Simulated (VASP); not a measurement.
# Ti8CO16 (a cell with a defect) in VASP: settings compared

The runs below take Ti8CO16 (a cell with a defect) through single point, with PBE, PBE0.

All numbers are computed with VASP 6.6.1; they aren't measurements. Logs are shortened: lines on timing, memory, paths and dates and some standing lists are left out, and cuts for length are marked.

**1. The cell of the first run**

The cell holds a defect, 25 atoms: a = 6.567 Å, b = 6.567 Å, c = 5.927 Å, α = 90.00°, β = 90.00°, γ = 90.00°.

**2. Single point, PBE**

Input file INCAR:

```
SYSTEM = Ti8CO16
PREC = Accurate
ENCUT = 520
EDIFF = 1E-6
ISMEAR = -1
SIGMA = 0.01
LREAL = .False.
LASPH = .True.
NELM = 120
ALGO = Normal
ISIF = 2
LWAVE = .False.
LCHARG = .False.
GGA = PE
NBANDS = 116
GGA_COMPAT = .False.
```

Input file KPOINTS:

```
Automatic mesh
0
Gamma
  1 1 1
  0 0 0
```

Input file POSCAR:

```
Ti8CO16
1.0
    4.6435389800      4.6435389800      0.0000000000
   -4.6435389800      4.6435389800      0.0000000000
    0.0000000000      0.0000000000      5.9273749100
Ti O C
8 16 1
Direct
   -0.0095395990      0.5101269765     -0.0355997390
    0.5167158089      0.0007091574     -0.0421326479
   -0.0249725480      0.0149747855      0.2175129833
    0.4854492467      0.5130015082      0.2248722276
   -0.0211492787      0.4999780361      0.4674232763
    0.5236845239      0.0012019927      0.4882088688
    0.0135082316      0.0031295096      0.7171616550
    0.4851304166      0.4694169704      0.7303519797
    0.1792586438      0.4956931577      0.2706881249
    0.6938204921      0.0269831912      0.2402080215
    0.0092474727      0.2086875989      0.0170605034
    0.5132271981      0.7149625564     -0.0248597401
   -0.0159867292      0.7995985424      0.0216191825
    0.4691713603      0.3022697787      0.0097039585
    0.2700278829     -0.0578926980      0.2918786185
    0.7730767450      0.5058794618      0.2731045403
    0.1914675431      0.5040028758      0.7673575687
    0.7135852664      0.0216856153      0.7526726532
    0.0027681473      0.1986741156      0.5038324799
    0.4908494383      0.7115244460      0.5717880261
   -0.0207787639      0.7914349413      0.5347112420
    0.4743638439      0.2984689061      0.4858251829
    0.2985128382      0.0077109291      0.7711963676
    0.7835146890      0.4740909917      0.7716085231
    0.3915037664      0.7911814708      0.2868595332
```

Potentials or basis: VASP PAW PBE potentials, release 64 (Ti_sv, O, C).

On the command line:

```bash
cat potpaw_PBE.64/Ti_sv/POTCAR potpaw_PBE.64/O/POTCAR potpaw_PBE.64/C/POTCAR > POTCAR
mpirun -np 1 vasp_gam > vasp.out
```

OUTCAR:

```text
SYSTEM = Ti8CO16
   PREC = Accurate
   ENCUT = 520
   EDIFF = 1E-6
   ISMEAR = -1
   LREAL = .False.
   LASPH = .True.
   NELM = 120
   ISIF = 2
   GGA = PE

 ion  position               nearest neighbor table
   1  0.990  0.510  0.964-  17 1.76  24 1.79  13 1.93  11 2.01   9 2.20  16 2.32
   2  0.517  0.001  0.958-  18 1.78  23 1.81  12 1.88  14 2.03  10 2.05   6 2.78
   3  0.975  0.015  0.218-  11 1.76  13 1.83  10 1.85  15 2.04  19 2.09  21 2.39
   4  0.485  0.513  0.225-  14 1.88  16 1.91  25 1.96  12 2.00   9 2.03  22 2.09  20 2.44
   5  0.979  0.500  0.467-   9 1.76  16 1.78  21 1.96  19 2.00  24 2.22  17 2.26
   6  0.524  0.001  0.488-  10 1.85  20 1.98  22 1.98  18 2.01  25 2.02  15 2.07  23 2.24   2 2.78

   7  0.014  0.003  0.717-  21 1.78  19 1.80  23 1.90  18 1.98  11 2.23  13 2.25
   8  0.485  0.469  0.730-  22 1.83  20 1.85  17 1.95  24 1.97  14 1.99  12 2.18
   9  0.179  0.496  0.271-   5 1.76   4 2.03   1 2.20
  10  0.694  0.027  0.240-   3 1.85   6 1.85   2 2.05
  11  0.009  0.209  0.017-   3 1.76   1 2.01   7 2.23
  12  0.513  0.715  0.975-   2 1.88   4 2.00   8 2.18
  13  0.984  0.800  0.022-   3 1.83   1 1.93   7 2.25
  14  0.469  0.302  0.010-   4 1.88   8 1.99   2 2.03
  15  0.270  0.942  0.292-  25 1.27   3 2.04   6 2.07
  16  0.773  0.506  0.273-   5 1.78   4 1.91   1 2.32
  17  0.191  0.504  0.767-   1 1.76   8 1.95   5 2.26
  18  0.714  0.022  0.753-   2 1.78   7 1.98   6 2.01
  19  0.003  0.199  0.504-   7 1.80   5 2.00   3 2.09
  20  0.491  0.712  0.572-   8 1.85  25 1.88   6 1.98   4 2.44
  21  0.979  0.791  0.535-   7 1.78   5 1.96   3 2.39
  22  0.474  0.298  0.486-   8 1.83   6 1.98   4 2.09
  23  0.299  0.008  0.771-   2 1.81   7 1.90   6 2.24
  24  0.784  0.474  0.772-   1 1.79   8 1.97   5 2.22
  25  0.392  0.791  0.287-  15 1.27  20 1.88   4 1.96   6 2.02

  LATTYP: Found a simple tetragonal cell.
 ALAT       =     6.5669558029
 C/A-ratio  =     0.9026061828

  Lattice vectors:

 A1 = (   4.6435389800,   4.6435389800,   0.0000000000)
 A2 = (  -4.6435389800,   4.6435389800,   0.0000000000)
 A3 = (   0.0000000000,   0.0000000000,   5.9273749100)

Analysis of symmetry for initial positions (statically):
=====================================================================
 Subroutine PRICEL returns:
 Original cell was already a primitive cell.

 Routine SETGRP: Setting up the symmetry group for a
 simple tetragonal supercell.

 Subroutine GETGRP returns: Found  1 space group operations
 (whereof  1 operations were pure point group operations)
 out of a pool of 16 trial point group operations.

The static configuration has the point symmetry C_1 .

Analysis of symmetry for dynamics (positions and initial velocities):
=====================================================================
 Subroutine PRICEL returns:
 Original cell was already a primitive cell.

 Routine SETGRP: Setting up the symmetry group for a
 simple tetragonal supercell.

 Subroutine GETGRP returns: Found  1 space group operations
 (whereof  1 operations were pure point group operations)
 out of a pool of 16 trial point group operations.

The dynamic configuration has the point symmetry C_1 .

 Subroutine INISYM returns: Found  1 space group operations
 (whereof  1 operations are pure point group operations),
 and found     1 'primitive' translations

----------------------------------------------------------------------------------------

                                     Primitive cell

  volume of cell :     255.6175

  direct lattice vectors                    reciprocal lattice vectors
     4.643538980  4.643538980  0.000000000     0.107676495  0.107676495  0.000000000
    -4.643538980  4.643538980  0.000000000    -0.107676495  0.107676495  0.000000000
     0.000000000  0.000000000  5.927374910     0.000000000  0.000000000  0.168708748

  length of vectors
     6.566955803  6.566955803  5.927374910     0.152277559  0.152277559  0.168708748

  position of ions in fractional coordinates (direct lattice)
     0.990460401  0.510126976  0.964400261
     0.516715809  0.000709157  0.957867352
     0.975027452  0.014974786  0.217512983
     0.485449247  0.513001508  0.224872228
     0.978850721  0.499978036  0.467423276
     0.523684524  0.001201993  0.488208869
[... 17 lines left out ...]
     0.783514689  0.474090992  0.771608523
     0.391503766  0.791181471  0.286859533

  ion indices of the primitive-cell ions
   primitive index   ion index
                 1           1
                 2           2
                 3           3
                 4           4
                 5           5
                 6           6
[... 17 lines left out ...]
                24          24
                25          25

----------------------------------------------------------------------------------------

 KPOINTS: Automatic mesh

Automatic generation of k-mesh.
 Grid dimensions read from file:
 generate k-points for:    1    1    1

 Generating k-lattice:

  Cartesian coordinates                     Fractional coordinates (reciprocal lattice)
     0.107676495  0.107676495  0.000000000     1.000000000  0.000000000  0.000000000
    -0.107676495  0.107676495  0.000000000     0.000000000  1.000000000  0.000000000
     0.000000000  0.000000000  0.168708748     0.000000000  0.000000000  1.000000000

  Length of vectors
     0.152277559  0.152277559  0.168708748

  Shift w.r.t. Gamma in fractional coordinates (k-lattice)
     0.000000000  0.000000000  0.000000000

 Subroutine IBZKPT returns following result:
 ===========================================

 Found      1 irreducible k-points:

 Following reciprocal coordinates:
            Coordinates               Weight
  0.000000  0.000000  0.000000      1.000000
   k-points           NKPTS =      1   k-points in BZ     NKDIM =      1   number of bands    NBANDS=    116
   number of dos      NEDOS =    301   number of ions     NIONS =     25
   total plane-waves  NPLWV = 120000
   dimension x,y,z NGX =    50 NGY =   50 NGZ =   48
   dimension x,y,z NGXF=   100 NGYF=  100 NGZF=   96
   ions per type =               8  16   1
   NGX,Y,Z   is equivalent  to a cutoff of  12.66, 12.66, 13.46 a.u.
   NGXF,Y,Z  is equivalent  to a cutoff of  25.32, 25.32, 26.93 a.u.
 SYSTEM =  Ti8CO16
   PREC   = accura    normal or accurate (medium, high low for compatibility)
   ISTART =      0    job   : 0-new  1-cont  2-samecut
   ICHARG =      2    charge: 1-file 2-atom 10-const
   ISPIN  =      1    spin polarized calculation?
   LNONCOLLINEAR =      F non collinear calculations
   LSORBIT =      F    spin-orbit coupling
   LASPH  =      T    aspherical Exc in radial PAW
   ENCUT  =  520.0 eV  38.22 Ry    6.18 a.u.  12.21 12.21 11.02*2*pi/ulx,y,z
   NELM   =    120;   NELMIN=  2; NELMDL= -5     # of ELM steps
   EDIFF  = 0.1E-05   stopping-criterion for ELM
   LREAL  =      F    real-space projection
   EDIFFG = 0.1E-04   stopping-criterion for IOM
   NSW    =      0    number of steps for IOM
   IBRION =     -1    ionic relax: 0-MD 1-quasi-New 2-CG
   NFREE  =      0    steps in history (QN), initial steepest desc. (CG)
   ISIF   =      2    stress and relaxation
   ISYM   =      2    0-nonsym 1-usesym 2-fastsym
   POTIM  = 0.5000    time-step for ionic-motion
   TEBEG  =    0.0;   TEEND  =   0.0 temperature during run
   PSTRESS=    0.0 pullay stress
   NELECT =     196.0000    total number of electrons
   NUPDOWN=      -1.0000    fix difference up-down
   EMIN   =  10.00;   EMAX   =-10.00  energy-range for DOS
   EFERMI =   0.00;   METHOD = LEGACY
   ISMEAR =    -1;   SIGMA  =   0.01  broadening in eV -4-tet -1-fermi 0-gaus
   EFERMI_NEDOS =   21; number of points for ismear=-14 and -15
   IALGO  =     38    algorithm
   IMIX   =      4    mixing-type and parameters
     AMIX     =   0.40;   BMIX     =  1.00
     AMIX_MAG =   1.60;   BMIX_MAG =  1.00
  volume/ion in A,a.u.               =      10.22        69.00
  Fermi-wavevector in a.u.,A,eV,Ry     =   1.498408  2.831580 30.548149  2.245226
  Thomas-Fermi vector in A             =   2.610171
   LORBIT       =      0    0 simple, 1 ext, 2 COOP (PROOUT), +10 PAW based schemes
   GGA     = PE    functional components
   LHFCALC =     F    Hartree Fock is set to
   AEXX    =    0.0000 exact exchange contribution
   IVDW    =     0    specifies the selected vdW correction
   LEPSILON=     F    determine dielectric tensor
   LRPA    =     F    only Hartree local field effects (RPA)
 non-spin polarized calculation
  energy-cutoff  :      520.00
  volume of cell :      255.62
 maximum number of plane-waves:      3432
 NGX is ok and might be reduce to    50

 number of electron     195.9999988 magnetization

 Free energy of the ion-electron system (eV)
  ---------------------------------------------------
  ext. energy  EPLUGINS =         0.00000000
  ---------------------------------------------------
  free energy    TOTEN  =      -216.65193925 eV

  energy without entropy =     -216.65193925  energy(sigma->0) =     -216.65193925

 E-fermi :   6.4910     XC(G=0): -11.4125

 val. band max:        6.1016335503   @ k =   0.0000   0.0000   0.0000
 cond. band min:       7.4251828153   @ k =   0.0000   0.0000   0.0000
 fundamental gap:      1.3235492650
 Fermi energy:         6.4910352870

 k-point     1 :       0.0000    0.0000    0.0000
  band No.  band energies     occupation
      1     -51.5778      2.00000
      2     -51.4870      2.00000
      3     -51.4500      2.00000
      4     -51.3876      2.00000
      5     -51.3649      2.00000
      6     -51.2920      2.00000
[... 102 lines left out ...]
    109       8.4857      0.00000
    110       8.5721      0.00000
 [bands above 110 left out]

------------------------ aborting loop because EDIFF is reached ----------------------------------------

  FORCE on cell =-STRESS in cart. coord.  units (eV):
  Direction    XX          YY          ZZ          XY          YZ          ZX
  --------------------------------------------------------------------------------------
  -------------------------------------------------------------------------------------
  Total       17.1736410     19.2094816     29.1383620      7.1748324     -3.0464877     -0.7597805
  in kB      107.6421536    120.4025381    182.6354728     44.9709188    -19.0949897     -4.7622058
  external PRESSURE =     136.8933881 kB  Pullay stress =       0.0000000 kB

 VOLUME and BASIS-vectors are now :
 -----------------------------------------------------------------------------
  energy-cutoff  :      520.00
  volume of cell :      255.62
      direct lattice vectors                 reciprocal lattice vectors
     4.643538980  4.643538980  0.000000000     0.107676495  0.107676495  0.000000000
    -4.643538980  4.643538980  0.000000000    -0.107676495  0.107676495  0.000000000
     0.000000000  0.000000000  5.927374910     0.000000000  0.000000000  0.168708748

 POSITION                                       TOTAL-FORCE (eV/Angst)
 -----------------------------------------------------------------------------------
      2.23045      6.96804      5.71636        -0.005978     -0.019057      0.121716
      2.39610      2.40268      5.67764        -0.037728      0.016639      0.099392
      4.45804      4.59711      1.28928         0.067639      0.015214      0.119527
     -0.12794      4.63634      1.33290        -0.027868     -0.002684      0.029901
      2.22366      6.86700      2.77059         0.000516     -0.015630      0.130959
      2.42617      2.43733      2.89380        -0.031059      0.026576      0.056686
[... 17 lines left out ...]
      1.43682      5.83974      4.57361        -0.027514     -0.039743     -0.054519
     -1.85592      5.49185      1.70032         0.325556     -0.063794     -0.031639
 -----------------------------------------------------------------------------------
    total drift:                                0.000176      0.000959     -0.000015

  FREE ENERGIE OF THE ION-ELECTRON SYSTEM (eV)
  ---------------------------------------------------
  free  energy   TOTEN  =      -216.6519392451 eV

  energy  without entropy=     -216.6519392451  energy(sigma->0) =     -216.65193925
```

It took 94 s on 1 thread of Intel Xeon (Emerald Rapids), shared host; peak memory 0.32 GiB.

What came out:

| Item | Value |
| --- | --- |
| Free energy | -216.6519 eV |
| Pressure | 13.7 GPa |
| Largest force | 0.343 eV/Å |

Forces in eV/Å, atoms in the order of the input:
```
Ti  -0.006 -0.019  0.122
Ti  -0.038  0.017  0.099
Ti   0.068  0.015  0.120
Ti  -0.028 -0.003  0.030
Ti   0.001 -0.016  0.131
Ti  -0.031  0.027  0.057
Ti  -0.017  0.011  0.112
Ti   0.008  0.001  0.061
O    0.047  0.055 -0.069
O   -0.013 -0.006 -0.031
O   -0.037  0.059 -0.074
O    0.025 -0.020 -0.017
O    0.010 -0.012 -0.038
O    0.026 -0.035 -0.007
O   -0.343 -0.006 -0.020
O   -0.024 -0.021 -0.056
O    0.036  0.039 -0.073
O    0.040  0.054 -0.043
O   -0.038  0.033 -0.048
O   -0.014  0.017 -0.020
O    0.027 -0.045 -0.059
O    0.013 -0.026 -0.053
O   -0.011 -0.016 -0.039
O   -0.028 -0.040 -0.055
C    0.326 -0.064 -0.032
```

Stress tensor (GPa, compression positive):
```
10.76  4.50 -0.48
 4.50 12.04 -1.91
-0.48 -1.91 18.26
```

Caveat: the k points lie up to 1.06 Å⁻¹ apart, too coarse for converged energies, forces and pressures.

**3. Single point, PBE**

Input file INCAR:

```
  PREC = Accurate
  ENCUT = 520
  EDIFF = 1E-6
  ISMEAR = -1
  SIGMA = 0.01
  LREAL = F
  LASPH = T
  NELM = 120
  ALGO = Normal
  ISIF = 2
  LWAVE = F
  LCHARG = T
  GGA = PE
  LELF = T
  LVHAR = T
  NBANDS = 116
  GGA_COMPAT = F
```

Input file KPOINTS:

```
Automatic mesh
0
Gamma
  1 1 1
```

Input file POSCAR:

```
Ti8CO16
1.0
    4.6435389800      4.6435389800      0.0000000000
   -4.6435389800      4.6435389800      0.0000000000
    0.0000000000      0.0000000000      5.9273749100
Ti O C
8 16 1
Direct
   -0.0115232154      0.4810431246     -0.0263426900
    0.5146229008      0.0552945719     -0.0271892705
   -0.0240723725      0.0331669446      0.2640484234
    0.4489905240      0.5349596527      0.2510053814
   -0.0455895818      0.4998416100      0.4685966456
    0.5330008019      0.0068934492      0.5228206495
    0.0226631025     -0.0158202613      0.7403592765
    0.4822263816      0.4893653332      0.7221704490
    0.1733760615      0.4469848340      0.2880128262
    0.7097647967     -0.0231288034      0.2281342113
   -0.0157267981      0.1935416078      0.0104307558
    0.4351125313      0.7358736547     -0.0048294566
    0.0828193758      0.7815950325      0.0514725329
    0.5075929178      0.3269658135      0.0154704235
    0.2982088674     -0.0196454688      0.2336607724
    0.7785543560      0.5390116269      0.2508898159
    0.1957059053      0.4749470198      0.7783050794
    0.7193617873     -0.0304607112      0.7707845495
   -0.0421037706      0.1959831723      0.5263491929
    0.4751153182      0.7119290942      0.5245144853
    0.0127993972      0.7885529799      0.5299516308
    0.5133797757      0.3080021523      0.4869740895
    0.3049656751      0.0425121875      0.7323619757
    0.7844675183      0.5168763545      0.7731461346
    0.2798944955      0.7863299987      0.1444318966
```

Potentials or basis: VASP PAW PBE potentials, release 64 (Ti_sv, O, C).

On the command line:

```bash
cat potpaw_PBE.64/Ti_sv/POTCAR potpaw_PBE.64/O/POTCAR potpaw_PBE.64/C/POTCAR > POTCAR
mpirun -np 1 vasp_gam > vasp.out
```

Run time: 1.7 min. Hardware: 1 thread of Intel Xeon 8481C, shared host; peak memory 0.32 GiB.

Results (log left out):

| Item | Value |
| --- | --- |
| Free energy | -217.0631 eV |
| Pressure | 8.8 GPa |
| Largest force | 0.204 eV/Å |

Forces in eV/Å, atoms in the order of the input:
```
Ti  -0.041  0.020  0.100
Ti   0.010 -0.038  0.057
Ti   0.091  0.031  0.010
Ti   0.053  0.032  0.015
Ti   0.027  0.002  0.134
Ti  -0.008 -0.006 -0.078
Ti  -0.018 -0.011  0.096
Ti  -0.007  0.036  0.081
O    0.028 -0.002 -0.038
O   -0.033 -0.067 -0.006
O    0.001 -0.001 -0.044
O    0.113  0.072 -0.155
O   -0.096 -0.085 -0.060
O   -0.021  0.031  0.008
O   -0.099  0.120  0.073
O   -0.074 -0.051 -0.085
O    0.022  0.015 -0.062
O    0.053  0.025 -0.001
O   -0.045  0.022  0.027
O   -0.033  0.026 -0.017
O    0.033 -0.026 -0.057
O    0.038 -0.022 -0.052
O   -0.010  0.006  0.002
O   -0.045 -0.026 -0.047
C    0.061 -0.099  0.100
```

Stress tensor (GPa, compression positive):
```
 3.71  0.04  0.98
 0.04 13.01 -1.90
 0.98 -1.90  9.55
```

Levels at points of the mesh, in eV from the Fermi level:
```
           k point  band 95  band 96  band 97  band 98  band 99  band 100  band 101  band 102
(0.00, 0.00, 0.00)    -3.18    -2.76    -1.24    -0.14     0.14      0.19      0.31      0.51
```

Caveat: the k points lie up to 1.06 Å⁻¹ apart, too coarse for converged energies, forces and pressures.

[end of part 1 of 2]
